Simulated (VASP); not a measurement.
# TiO2 (I4_1/amd) in VASP: single point with PBE

Aim: the single point of TiO2 with PBE.

Program: VASP 6.6.1. These are calculated values, not measurements. Logs are shortened: lines on timing, memory, paths and dates and some standing lists are left out, and cuts for length are marked.

## 1. The cell of the first run

It takes space group I4_1/amd (No. 141, tetragonal). The conventional cell has a = 3.784 Å, b = 3.784 Å, c = 9.515 Å, α = 90.00°, β = 90.00°, γ = 90.00°. Ti (site symmetry -4m2) has 6 O at 1.93 to 1.98 Å within 2.6 Å. O (site symmetry 2mm) has 3 Ti at 1.93 to 1.98 Å and 2 O at 2.47 Å within 2.6 Å.

## 2. Single point, PBE

Contents of INCAR:

```
ALGO = Normal
EDIFF = 1E-6
ENCUT = 600
GGA = PE
GGA_COMPAT = False
ISIF = 2
ISMEAR = 1
LASPH = True
LCHARG = False
LREAL = False
LWAVE = False
NBANDS = 33
NELM = 120
PREC = Accurate
SIGMA = 0.15
```

Contents of KPOINTS:

```
k-points
0
Gamma
  10 10 10
```

Contents of POSCAR:

```
TiO2
1.0
   -1.8921000000      1.8921000000      4.7573000000
    1.8921000000     -1.8921000000      4.7573000000
    1.8921000000      1.8921000000     -4.7573000000
Ti O
2 4
Direct
    0.0000000000      0.0000000000      0.0000000000
    0.7500000000      0.2500000000      0.5000000000
    0.2081000000      0.2081000000      0.0000000000
    0.9581000000      0.4581000000      0.5000000000
    0.5419000000      0.0419000000      0.5000000000
    0.7919000000      0.7919000000      0.0000000000
```

Potentials or basis: VASP PAW PBE potentials, release 64 (Ti_sv, O).

Launch:

```console
cat potpaw_PBE.64/Ti_sv/POTCAR potpaw_PBE.64/O/POTCAR > POTCAR
mpirun -np 1 vasp_std > vasp.out
```

OUTCAR:

```text
EDIFF = 1E-6
   ENCUT = 600
   GGA = PE
   ISIF = 2
   ISMEAR = 1
   LASPH = True
   LREAL = False
   NELM = 120
   PREC = Accurate

 ion  position               nearest neighbor table
   1  0.000  0.000  0.000-   5 1.93   4 1.93   5 1.93   4 1.93   3 1.98   6 1.98
   2  0.750  0.250  0.500-   6 1.93   3 1.93   6 1.93   3 1.93   4 1.98   5 1.98
   3  0.208  0.208  0.000-   2 1.93   2 1.93   1 1.98
   4  0.958  0.458  0.500-   1 1.93   1 1.93   2 1.98
   5  0.542  0.042  0.500-   1 1.93   1 1.93   2 1.98
   6  0.792  0.792  0.000-   2 1.93   2 1.93   1 1.98

  LATTYP: Found a body centered tetragonal cell.
 ALAT       =     3.7842000000
 C/A-ratio  =     2.5142962846

  Lattice vectors:

 A1 = (  -1.8921000000,   1.8921000000,   4.7573000000)
 A2 = (   1.8921000000,  -1.8921000000,   4.7573000000)
 A3 = (   1.8921000000,   1.8921000000,  -4.7573000000)

Analysis of symmetry for initial positions (statically):
=====================================================================
 Subroutine PRICEL returns:
 Original cell was already a primitive cell.

 Routine SETGRP: Setting up the symmetry group for a
 body centered tetragonal supercell.

 Subroutine GETGRP returns: Found 16 space group operations
 (whereof  8 operations were pure point group operations)
 out of a pool of 16 trial point group operations.

The static configuration has the point symmetry D_2d.
 The point group associated with its full space group is D_4h.

Analysis of symmetry for dynamics (positions and initial velocities):
=====================================================================
 Subroutine PRICEL returns:
 Original cell was already a primitive cell.

 Routine SETGRP: Setting up the symmetry group for a
 body centered tetragonal supercell.

 Subroutine GETGRP returns: Found 16 space group operations
 (whereof  8 operations were pure point group operations)
 out of a pool of 16 trial point group operations.

The dynamic configuration has the point symmetry D_2d.
 The point group associated with its full space group is D_4h.

 Subroutine INISYM returns: Found 16 space group operations
 (whereof  8 operations are pure point group operations),
 and found     1 'primitive' translations

----------------------------------------------------------------------------------------

                                     Primitive cell

  volume of cell :      68.1253

  direct lattice vectors                    reciprocal lattice vectors
    -1.892100000  1.892100000  4.757300000     0.000000000  0.264256646  0.105101633
     1.892100000 -1.892100000  4.757300000     0.264256646  0.000000000  0.105101633
     1.892100000  1.892100000 -4.757300000     0.264256646  0.264256646  0.000000000

  length of vectors
     5.458203744  5.458203744  5.458203744     0.284390450  0.284390450  0.373715333

  position of ions in fractional coordinates (direct lattice)
     0.000000000  0.000000000  0.000000000
     0.750000000  0.250000000  0.500000000
     0.208100000  0.208100000  0.000000000
     0.958100000  0.458100000  0.500000000
     0.541900000  0.041900000  0.500000000
     0.791900000  0.791900000  0.000000000

  ion indices of the primitive-cell ions
   primitive index   ion index
                 1           1
                 2           2
                 3           3
                 4           4
                 5           5
                 6           6

----------------------------------------------------------------------------------------

 KPOINTS: k-points

Automatic generation of k-mesh.
 Grid dimensions read from file:
 generate k-points for:   10   10   10

 Generating k-lattice:

  Cartesian coordinates                     Fractional coordinates (reciprocal lattice)
     0.000000000  0.026425665  0.010510163     0.100000000  0.000000000  0.000000000
     0.026425665  0.000000000  0.010510163     0.000000000  0.100000000  0.000000000
     0.026425665  0.026425665  0.000000000     0.000000000  0.000000000  0.100000000

  Length of vectors
     0.028439045  0.028439045  0.037371533

  Shift w.r.t. Gamma in fractional coordinates (k-lattice)
     0.000000000  0.000000000  0.000000000

 Subroutine IBZKPT returns following result:
 ===========================================

 Found    102 irreducible k-points:

 Following reciprocal coordinates:
            Coordinates               Weight
  0.000000  0.000000  0.000000      1.000000
  0.100000 -0.000000  0.000000      8.000000
  0.200000 -0.000000  0.000000      8.000000
  0.300000 -0.000000  0.000000      8.000000
  0.400000  0.000000  0.000000      8.000000
  0.500000  0.000000  0.000000      4.000000
[... 16 lines left out ...]
  0.300000  0.300000  0.000000      8.000000
  0.400000  0.300000  0.000000     16.000000
 [... further k-points ...]
   k-points           NKPTS =    102   k-points in BZ     NKDIM =    102   number of bands    NBANDS=     33
   number of dos      NEDOS =    301   number of ions     NIONS =      6
   total plane-waves  NPLWV = 110592
   dimension x,y,z NGX =    48 NGY =   48 NGZ =   48
   dimension x,y,z NGXF=    96 NGYF=   96 NGZF=   96
   ions per type =               2   4
   NGX,Y,Z   is equivalent  to a cutoff of  14.62, 14.62, 14.62 a.u.
   NGXF,Y,Z  is equivalent  to a cutoff of  29.24, 29.24, 29.24 a.u.
 SYSTEM =  unknown system
   PREC   = accura    normal or accurate (medium, high low for compatibility)
   ISTART =      0    job   : 0-new  1-cont  2-samecut
   ICHARG =      2    charge: 1-file 2-atom 10-const
   ISPIN  =      1    spin polarized calculation?
   LNONCOLLINEAR =      F non collinear calculations
   LSORBIT =      F    spin-orbit coupling
   LASPH  =      T    aspherical Exc in radial PAW
   ENCUT  =  600.0 eV  44.10 Ry    6.64 a.u.  10.90 10.90 10.90*2*pi/ulx,y,z
   NELM   =    120;   NELMIN=  2; NELMDL= -5     # of ELM steps
   EDIFF  = 0.1E-05   stopping-criterion for ELM
   LREAL  =      F    real-space projection
   EDIFFG = 0.1E-04   stopping-criterion for IOM
   NSW    =      0    number of steps for IOM
   IBRION =     -1    ionic relax: 0-MD 1-quasi-New 2-CG
   NFREE  =      0    steps in history (QN), initial steepest desc. (CG)
   ISIF   =      2    stress and relaxation
   ISYM   =      2    0-nonsym 1-usesym 2-fastsym
   POTIM  = 0.5000    time-step for ionic-motion
   TEBEG  =    0.0;   TEEND  =   0.0 temperature during run
   PSTRESS=    0.0 pullay stress
   NELECT =      48.0000    total number of electrons
   NUPDOWN=      -1.0000    fix difference up-down
   EMIN   =  10.00;   EMAX   =-10.00  energy-range for DOS
   EFERMI =   0.00;   METHOD = LEGACY
   ISMEAR =     1;   SIGMA  =   0.15  broadening in eV -4-tet -1-fermi 0-gaus
   EFERMI_NEDOS =   21; number of points for ismear=-14 and -15
   IALGO  =     38    algorithm
   IMIX   =      4    mixing-type and parameters
     AMIX     =   0.40;   BMIX     =  1.00
     AMIX_MAG =   1.60;   BMIX_MAG =  1.00
  volume/ion in A,a.u.               =      11.35        76.62
  Fermi-wavevector in a.u.,A,eV,Ry     =   1.456752  2.752862 28.873289  2.122127
  Thomas-Fermi vector in A             =   2.573634
   LORBIT       =      0    0 simple, 1 ext, 2 COOP (PROOUT), +10 PAW based schemes
   GGA     = PE    functional components
   LHFCALC =     F    Hartree Fock is set to
   AEXX    =    0.0000 exact exchange contribution
   IVDW    =     0    specifies the selected vdW correction
   LEPSILON=     F    determine dielectric tensor
   LRPA    =     F    only Hartree local field effects (RPA)
 non-spin polarized calculation
 Methfessel and Paxton  Order N= 1 SIGMA  =   0.15
  energy-cutoff  :      600.00
  volume of cell :       68.13
 maximum number of plane-waves:      2300
 NGX is ok and might be reduce to    48

 number of electron      47.9999997 magnetization

 Free energy of the ion-electron system (eV)
  ---------------------------------------------------
  ext. energy  EPLUGINS =         0.00000000
  ---------------------------------------------------
  free energy    TOTEN  =       -53.83355906 eV

  energy without entropy =      -53.83725568  energy(sigma->0) =      -53.83479127

 E-fermi :   3.4150     XC(G=0): -10.7365

 val. band max:        3.3904766829   @ k =  -0.4000   0.4000   0.0000
 cond. band min:       5.5035369985   @ k =   0.0000   0.0000   0.0000
 fundamental gap:      2.1130603155
 Fermi energy:         3.4149691882

 k-point     1 :       0.0000    0.0000    0.0000
  band No.  band energies     occupation
      1     -52.9947      2.00000
      2     -52.9341      2.00000
      3     -29.4619      2.00000
      4     -29.2206      2.00000
      5     -29.2206      2.00000
      6     -29.1487      2.00000
[... 25 lines left out ...]
     32       8.7030      0.00000
     33       8.7157      0.00000

 k-point     2 :       0.1000   -0.0000    0.0000
  band No.  band energies     occupation
      1     -52.9934      2.00000
      2     -52.9350      2.00000
      3     -29.4591      2.00000
      4     -29.2337      2.00000
      5     -29.2215      2.00000
      6     -29.1539      2.00000
[... 25 lines left out ...]
     32       8.7617      0.00000
     33       9.0089      0.00000

 k-point     3 :       0.2000   -0.0000    0.0000
  band No.  band energies     occupation
      1     -52.9897      2.00000
      2     -52.9376      2.00000
      3     -29.4519      2.00000
      4     -29.2665      2.00000
      5     -29.2239      2.00000
      6     -29.1664      2.00000
[... 25 lines left out ...]
     32       9.0846      0.00000
     33       9.4584      0.00000

 k-point     4 :       0.3000   -0.0000    0.0000
  band No.  band energies     occupation
      1     -52.9846      2.00000
      2     -52.9414      2.00000
      3     -29.4432      2.00000
      4     -29.3061      2.00000
      5     -29.2265      2.00000
      6     -29.1782      2.00000
[... 673 lines left out ...]
     32       9.8598      0.00000
     33      10.1349      0.00000

 k-point    23 :       0.3000    0.3000    0.0000
  band No.  band energies     occupation
      1     -52.9720      2.00000
      2     -52.9510      2.00000
      3     -29.4166      2.00000
      4     -29.3588      2.00000
      5     -29.2651      2.00000
      6     -29.2179      2.00000
[... 25 lines left out ...]
     32       9.9082      0.00000
     33      10.6888      0.00000

 k-point    24 :       0.4000    0.3000    0.0000
  band No.  band energies     occupation
      1     -52.9682      2.00000
      2     -52.9537      2.00000
      3     -29.4197      2.00000
      4     -29.3803      2.00000
      5     -29.2668      2.00000
      6     -29.2340      2.00000
[... 25 lines left out ...]
     32       9.9256      0.00000
     33      10.8008      0.00000

 [... further k-points ...]
[... 5 lines left out ...]
  --------------------------------------------------------------------------------------
  -------------------------------------------------------------------------------------
  Total        2.2094153      2.2094153      2.7915603      0.0000000     -0.0000000      0.0000000
  in kB       51.9612075     51.9612075     65.6521408      0.0000000     -0.0000000      0.0000000
  external PRESSURE =      56.5248519 kB  Pullay stress =       0.0000000 kB

 VOLUME and BASIS-vectors are now :
 -----------------------------------------------------------------------------
  energy-cutoff  :      600.00
  volume of cell :       68.13
      direct lattice vectors                 reciprocal lattice vectors
    -1.892100000  1.892100000  4.757300000     0.000000000  0.264256646  0.105101633
     1.892100000 -1.892100000  4.757300000     0.264256646  0.000000000  0.105101633
     1.892100000  1.892100000 -4.757300000     0.264256646  0.264256646  0.000000000

 POSITION                                       TOTAL-FORCE (eV/Angst)
 -----------------------------------------------------------------------------------
      0.00000      0.00000      0.00000        -0.000000     -0.000000      0.000000
      0.00000      1.89210      2.37865        -0.000000     -0.000000      0.000000
      0.00000      0.00000      1.97999        -0.000000      0.000000      0.125369
      0.00000      1.89210      4.35864         0.000000     -0.000000      0.125369
      0.00000      1.89210      0.39866         0.000000     -0.000000     -0.125369
      0.00000      0.00000      7.53461        -0.000000      0.000000     -0.125369
 -----------------------------------------------------------------------------------
    total drift:                                0.000000     -0.000000     -0.000000

  FREE ENERGIE OF THE ION-ELECTRON SYSTEM (eV)
  ---------------------------------------------------
  free  energy   TOTEN  =       -53.8335590594 eV

  energy  without entropy=      -53.8372556838  energy(sigma->0) =      -53.83479127
```

Run time: 16 min. Hardware: 1 thread of Oxide Virtual Turin-like, shared host; peak memory 0.43 GiB.

What came out:

| Property | Result |
| --- | --- |
| Free energy | -53.8336 eV |
| Pressure | 5.7 GPa |
| Largest force | 0.125 eV/Å |
| Band gap on the k mesh | 2.11 eV (least direct gap 2.44 eV) |

Forces in eV/Å, atoms in the order of the input:
```
Ti   0.000  0.000  0.000
Ti   0.000  0.000  0.000
O    0.000  0.000  0.125
O    0.000  0.000  0.125
O    0.000  0.000 -0.125
O    0.000  0.000 -0.125
```

Caveat: the cell stands under pressure. A k mesh can miss the band edges.
